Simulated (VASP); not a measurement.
## Zn: single point with r2SCAN

The system is Zn.

```
CELL_PARAMETERS angstrom
2.62869 0.00000 0.00000
-1.31435 2.27651 0.00000
0.00000 0.00000 4.77350
ATOMIC_POSITIONS crystal
Zn 0.33333 0.66667 0.25000
Zn 0.66667 0.33333 0.75000
```

* Program: VASP 6.6.1
* Task: single point
* Functional: r2SCAN
* Potentials or basis: VASP PAW PBE potentials, release 64 (Zn)
* Cutoff: 550 eV
* k mesh: 19 × 19 × 9
* Occupations: gaussian, width 0.05 eV
* Spin: no spin polarisation

```yaml
Pressure: 0.4 GPa
Band_gap_on_the_k_mesh: zero (bands 12 and 13 overlap by 4.56 eV)
```

Stress tensor (GPa, compression positive):
```
0.51 0.00 0.00
0.00 0.51 0.00
0.00 0.00 0.11
```

Levels at points of the mesh, in eV from the Fermi level:
```tsv
k point	band 8	band 9	band 10	band 11	band 12	band 13	band 14	band 15	band 16	band 17
(0.00, 0.00, 0.00)	-7.84	-7.84	-7.58	-7.58	-4.12	-2.88	15.72	18.72	18.72	19.05
```

It took 3.2 min on 1 thread of Intel(R) Xeon(R) Processor (Emerald Rapids), on a shared host, peak memory 0.22 GiB.

Caveat: the PAW data sets were made with another functional, which shifts forces and pressure a little.
